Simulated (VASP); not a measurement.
# Y in VASP: single point with PBE

Aim: the single point of Y with PBE.

All numbers are computed with VASP 6.6.1; they aren't measurements. Logs are shortened: lines on timing, memory, paths and dates and some standing lists are left out, and cuts for length are marked.

## (1) The cell of the first run

The cell holds a slab with vacuum, 3 atoms: a = 3.514 Å, b = 3.514 Å, c = 28.839 Å, α = 90.00°, β = 90.00°, γ = 120.00°.

## (2) Single point, PBE, collinear spin

INCAR reads:

```
SYSTEM = Y
PREC = Accurate ; ENCUT = 400
EDIFF = 1E-6 ; ISMEAR = 0
SIGMA = 0.1 ; LREAL = .FALSE.
LASPH = .TRUE. ; NELM = 200
ALGO = Normal ; ISIF = 2
LWAVE = .FALSE. ; LCHARG = .FALSE.
ISPIN = 2 ; MAGMOM = 0.23 0.17 0
LORBIT = 11 ; LMAXMIX = 4
LDIPOL = .TRUE. ; IDIPOL = 3
DIPOL = 0.5 0.5 0.452 ; GGA = PE
NBANDS = 28 ; GGA_COMPAT = .FALSE.
NELMDL = -8
```

KPOINTS reads:

```
Automatic mesh
0
G
  9 9 1
  0 0 0
```

POSCAR reads:

```
Y
1.0
    3.5143207000      0.0000000000      0.0000000000
   -1.7571603500      3.0434910100      0.0000000000
    0.0000000000      0.0000000000     28.8388617399
Y
3
Direct
    0.6666666650      0.3333333300      0.3467543237
    0.3338556930      0.6677113860      0.4431527854
    0.0030823199      0.0061646399      0.5646500771
```

Potentials or basis: VASP PAW PBE potentials, release 64 (Y_sv).

On the command line:

```console
cat potpaw_PBE.64/Y_sv/POTCAR > POTCAR
mpirun -np 1 vasp_std > vasp.out
```

OUTCAR:

```text
SYSTEM = Y
   PREC = Accurate
   ENCUT = 400
   EDIFF = 1E-6
   ISMEAR = 0
   LREAL = .FALSE.
   LASPH = .TRUE.
   NELM = 200
   ISIF = 2
   ISPIN = 2
   LORBIT = 11
   GGA = PE
   NELMDL = -8

 ion  position               nearest neighbor table
   1  0.667  0.333  0.347-   2 3.44   2 3.44   2 3.44
   2  0.334  0.668  0.443-   1 3.44   1 3.44   1 3.44   3 4.04   3 4.05   3 4.05
   3  0.003  0.006  0.565-   2 4.04   2 4.05   2 4.05

  LATTYP: Found a hexagonal cell.
 ALAT       =     3.5143207000
 C/A-ratio  =     8.2060984758

  Lattice vectors:

 A1 = (   3.5143207000,   0.0000000000,   0.0000000000)
 A2 = (  -1.7571603500,   3.0434910100,   0.0000000000)
 A3 = (   0.0000000000,   0.0000000000,  28.8388617399)

Analysis of symmetry for initial positions (statically):
=====================================================================
 Subroutine PRICEL returns:
 Original cell was already a primitive cell.

 Routine SETGRP: Setting up the symmetry group for a
 hexagonal supercell.

 Subroutine GETGRP returns: Found  2 space group operations
 (whereof  2 operations were pure point group operations)
 out of a pool of 24 trial point group operations.

The static configuration has the point symmetry C_1h.

Analysis of symmetry for dynamics (positions and initial velocities):
=====================================================================
 Subroutine PRICEL returns:
 Original cell was already a primitive cell.

 Routine SETGRP: Setting up the symmetry group for a
 hexagonal supercell.

 Subroutine GETGRP returns: Found  2 space group operations
 (whereof  2 operations were pure point group operations)
 out of a pool of 24 trial point group operations.

The dynamic configuration has the point symmetry C_1h.

Analysis of structural, dynamic, and magnetic symmetry:
=====================================================================
 Subroutine PRICEL returns:
 Original cell was already a primitive cell.

 Routine SETGRP: Setting up the symmetry group for a
 hexagonal supercell.

 Subroutine GETGRP returns: Found  2 space group operations
 (whereof  2 operations were pure point group operations)
 out of a pool of 24 trial point group operations.

The overall configuration has the point symmetry C_1h.

 Subroutine INISYM returns: Found  2 space group operations
 (whereof  2 operations are pure point group operations),
[... 127 lines left out ...]
   LRPA    =     F    only Hartree local field effects (RPA)
 spin polarized calculation
 Gauss-broadening in eV      SIGMA  =   0.10
  energy-cutoff  :      400.00
  volume of cell :      308.45
 maximum number of plane-waves:      5622
   NGX = 11   NGY = 11   NGZ = 95

 dipolmoment           0.000000      0.000000     -0.047688 electrons x Angstroem

 number of electron      33.0000003 magnetization       0.6528546

 dipolmoment           0.000000      0.000000      0.001671 electrons x Angstroem

 Free energy of the ion-electron system (eV)
  ---------------------------------------------------
  ext. energy  EPLUGINS =         0.00000000
  ---------------------------------------------------
  free energy    TOTEN  =       -17.69588919 eV

  energy without entropy =      -17.66698584  energy(sigma->0) =      -17.68143752

 E-fermi :  -1.2802     XC(G=0):  -3.6487

 val. band max:       -1.2933098348   @ k =  -0.1111   0.4444   0.0000
 cond. band min:      -1.2700450862   @ k =  -0.2222   0.1111   0.0000
 fundamental gap:      0.0232647486
 Fermi energy:        -1.2801933418

 spin component 1

 k-point     1 :       0.0000    0.0000    0.0000
  band No.  band energies     occupation
      1     -44.5297      1.00000
      2     -44.1304      1.00000
      3     -43.8681      1.00000
      4     -24.5548      1.00000
      5     -24.3063      1.00000
      6     -24.1991      1.00000
[... 733 lines left out ...]
     27       3.0804      0.00000
     28       4.2299      0.00000

 [... further k-points ...]

 spin component 2

 k-point     1 :       0.0000    0.0000    0.0000
  band No.  band energies     occupation
      1     -44.5262      1.00000
      2     -44.0409      1.00000
      3     -43.8150      1.00000
      4     -24.5429      1.00000
      5     -24.1976      1.00000
      6     -24.1974      1.00000
[... 733 lines left out ...]
     27       3.1949      0.00000
     28       4.3029      0.00000

 [... further k-points ...]

------------------------ aborting loop because EDIFF is reached ----------------------------------------

 vacuum level on the upper side and lower side of the slab       (xc-potential included)         0.014        -0.002

  FORCE on cell =-STRESS in cart. coord.  units (eV):
  Direction    XX          YY          ZZ          XY          YZ          ZX
  --------------------------------------------------------------------------------------
  -------------------------------------------------------------------------------------
  Total       -0.0634446     -0.0523499     -1.6345111      0.0000000     -0.0144027      0.0000000
  in kB       -0.3295444     -0.2719163     -8.4899849      0.0000000     -0.0748105      0.0000000
  external PRESSURE =      -3.0304819 kB  Pullay stress =       0.0000000 kB

 VOLUME and BASIS-vectors are now :
 -----------------------------------------------------------------------------
  energy-cutoff  :      400.00
  volume of cell :      308.45
      direct lattice vectors                 reciprocal lattice vectors
     3.514320700  0.000000000  0.000000000     0.284550013  0.164285026  0.000000000
    -1.757160350  3.043491010  0.000000000     0.000000000  0.328570052  0.000000000
     0.000000000  0.000000000 28.838861740     0.000000000  0.000000000  0.034675432

 POSITION                                       TOTAL-FORCE (eV/Angst)
 -----------------------------------------------------------------------------------
      1.75716      1.01450     10.00000        -0.000000      0.002695     -0.032562
     -0.00000      2.03217     12.78002        -0.000000     -0.000612      0.519603
     -0.00000      0.01876     16.28387         0.000000     -0.002083     -0.487041
 -----------------------------------------------------------------------------------
    total drift:                                0.000000     -0.000135     -0.000044

  FREE ENERGIE OF THE ION-ELECTRON SYSTEM (eV)
  ---------------------------------------------------
  free  energy   TOTEN  =       -17.6958891949 eV

  energy  without entropy=      -17.6669858361  energy(sigma->0) =      -17.68143752

 vacuum level on the upper side and lower side of the slab         2.181         2.129

 total charge

# of ion       s       p       d       f       tot
--------------------------------------------------
    1        2.302   6.153   0.977   0.007   9.439
    2        2.280   6.213   0.939   0.007   9.439
    3        2.289   6.144   0.861   0.004   9.298
--------------------------------------------------
tot          6.872  18.509   2.777   0.018  28.176

 magnetization (x)

# of ion       s       p       d       f       tot
--------------------------------------------------
    1        0.005   0.029   0.172   0.001   0.207
    2        0.000   0.040   0.095   0.002   0.136
    3       -0.000   0.002   0.007   0.000   0.008
--------------------------------------------------
tot          0.005   0.070   0.273   0.003   0.352
```

Run time: 16 min. Hardware: 1 thread of Intel Xeon Platinum 8375C at 2.90GHz (Ice Lake), shared host; peak memory 0.54 GiB.

What came out:

| Item | Value |
| --- | --- |
| Free energy | -17.6959 eV |
| Largest force | 0.520 eV/Å |
| Net moment | 0.65 μB per cell |
| Site moments | Y +0.21, +0.14, +0.01 μB |
| Valence electrons inside the program's atomic spheres | Y 9.44, 9.30 (each value once) |

Forces in eV/Å, atoms in the order of the input:
```
Y    0.000  0.003 -0.033
Y    0.000 -0.001  0.520
Y    0.000 -0.002 -0.487
```
